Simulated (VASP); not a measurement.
Wanted: the native input for a VASP 6.6.1 run.

```
Task                   : electric field gradients
Functional             : r2SCAN
Potentials or basis    : VASP PAW PBE potentials, release 64 (Au)
Cutoff                 : 440 eV
k mesh                 : 10 × 10 × 10
Occupations            : fermi-dirac, width 0.05 eV
Spin                   : no spin polarisation
Dipole correction      : no
Further INCAR settings : ALGO = Normal; EDIFF = 1e-08; NBANDS = 18
```

The system is Au.

```
Au
1.0
     0.00000    3.08030    3.08030
     3.08030    0.00000    3.08030
     3.08030    3.08030    0.00000
Au
2
Direct
  0.00000 0.00000 0.00000
  0.25000 0.25000 0.25000
```

This isn't the form of Au at room conditions, which is fcc.

One way to write it, as run:

POSCAR

```
Au
1.0
    0.0000000000      3.0803033950      3.0803033950
    3.0803033950      0.0000000000      3.0803033950
    3.0803033950      3.0803033950      0.0000000000
Au
2
Direct
    0.0000000000      0.0000000000      0.0000000000
    0.2500000000      0.2500000000      0.2500000000
```

INCAR.step1

```
PREC     = Accurate       # precision mode
ENCUT    = 440            # plane-wave cutoff, eV
ISMEAR   = -1             # smearing method
SIGMA    = 0.05           # smearing width, eV
LREAL    = F              # projectors in reciprocal space
LASPH    = T              # aspherical terms in the spheres
NELM     = 120            # most SCF steps
NBANDS   = 18             # bands
GGA      = PE             # functional
ALGO     = Normal         # electronic algorithm
EDIFF    = 1E-5           # SCF threshold, eV
LWAVE    = T              # write WAVECAR
LCHARG   = F              # write CHGCAR
GGA_COMPAT= F
```

INCAR.step2

```
PREC     = Accurate       # precision mode
ENCUT    = 440            # plane-wave cutoff, eV
EDIFF    = 1E-8           # SCF threshold, eV
ISMEAR   = -1             # smearing method
SIGMA    = 0.05           # smearing width, eV
LREAL    = F              # projectors in reciprocal space
LASPH    = T              # aspherical terms in the spheres
NELM     = 120            # most SCF steps
ALGO     = Normal         # electronic algorithm
ISIF     = 2              # what is computed and relaxed
LWAVE    = F              # write WAVECAR
LCHARG   = F              # write CHGCAR
METAGGA  = R2SCAN         # meta-GGA
LMIXTAU  = T            
LEFG     = T            
NBANDS   = 18             # bands
ISTART   = 1            
GGA_COMPAT= F
```

KPOINTS

```
Automatic mesh
0
Gamma
  10 10 10
```

Potentials or basis: VASP PAW PBE potentials, release 64 (Au).

The run is started by

```console
$ cat potpaw_PBE.64/Au/POTCAR > POTCAR
$ cp INCAR.step1 INCAR
$ mpirun -np 1 vasp_std > vasp.out
$ cp INCAR.step2 INCAR
$ mpirun -np 1 vasp_std > vasp.out
```

Results of the run:

| Item | Value |
| --- | --- |
| Pressure | -2.3 GPa |
| Band gap on the k mesh | zero (bands 11 and 12 overlap by 0.71 eV) |
| Largest electric field gradient by atom | zero within the noise of the run |

Caveat: the PAW data sets were made with another functional, which shifts forces and pressure a little; spin-orbit coupling is left out, which moves the levels of the heavy elements.

It took 4.7 min on 1 thread of Intel Xeon 8259CL, with other jobs on the host, peak memory 0.18 GiB.
